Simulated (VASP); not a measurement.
Input of a VASP 6.6.1 run:

File POSCAR:

```
CrPdS2
1.0
    1.7069310000      3.0567530000      0.0562810000
   -1.7488210000      3.0809390000      0.0137040000
    0.0974810000     -1.9666390000      6.4653820000
Pd S Cr
1 2 1
Direct
    0.0927940000      0.9916200000      0.9932550000
    0.2035240000      0.0557620000      0.4167590000
    0.2718760000      0.2559850000      0.7465420000
    0.8436390000      0.8771440000      0.5504270000
```

INCAR.step1

```
  PREC = Accurate
  ENCUT = 520
  ISMEAR = 0
  SIGMA = 0.2493
  LREAL = False
  LASPH = True
  NELM = 150
  ISPIN = 2
  MAGMOM = 1 0 0 -3
  LMAXMIX = 4
  LDAU = True
  LDAUTYPE = 2
  LDAUL = -1 -1 2
  LDAUU = 0 0 3.87
  LDAUJ = 0 0 0
  NBANDS = 29
  GGA = PE
  ALGO = Normal
  EDIFF = 1E-4
  LWAVE = True
  LCHARG = False
```

File INCAR.step2:

```
  PREC = Accurate
  ENCUT = 520
  EDIFF = 1E-6
  ISMEAR = 0
  SIGMA = 0.2493
  LREAL = False
  LASPH = True
  NELM = 150
  ALGO = Normal
  ISIF = 2
  LWAVE = False
  LCHARG = False
  ISPIN = 2
  MAGMOM = 1 0 0 -3
  LORBIT = 11
  LMAXMIX = 4
  LDAU = True
  LDAUTYPE = 2
  LDAUL = -1 -1 2
  LDAUU = 0 0 3.87
  LDAUJ = 0 0 0
  LDAUPRINT = 1
  METAGGA = R2SCAN
  LMIXTAU = True
  NBANDS = 29
  ISTART = 1
```

KPOINTS

```
Automatic mesh
0
Gamma
  6 6 3
  0 0.5 0
```

Potentials or basis: VASP PAW PBE potentials, release 64 (Pd, S, Cr_pv).

Run with:

```bash
$ cat potpaw_PBE.64/Pd/POTCAR potpaw_PBE.64/S/POTCAR potpaw_PBE.64/Cr_pv/POTCAR > POTCAR
$ cp INCAR.step1 INCAR
$ mpirun -np 1 vasp_std > vasp.out
$ cp INCAR.step2 INCAR
$ mpirun -np 1 vasp_std > vasp.out
```

Task: Predict the pressure.

Result: 20.4 GPa.

Task: Estimate the net moment.

Result: -3.44 μB per cell.

Task: What does it give for the largest force?

Result: 8.062 eV/Å.

Eigenvalues of the final occupation matrices:
| site | spin | trace | eigenvalues |
| --- | --- | --- | --- |
| site 4 d | 1 | 0.53 | 0.04 0.07 0.09 0.11 0.22 |
| site 4 d | 2 | 3.94 | 0.58 0.71 0.86 0.88 0.91 |

Caveat: the stress differs along the axes, from 18 to 24 GPa; the PAW data sets were made with another functional, which shifts forces and pressure a little; a cell with one magnetic atom can't hold antiferromagnetic order, which such compounds often take. The state reached can hang on the start; a lower one may exist.

Cost: the r2SCAN+U single point behind this (4 atoms in its input) took 11 min of wall time on one MPI rank of AMD EPYC 7R13 (Zen 3). The host was shared with other jobs, which can slow a run.
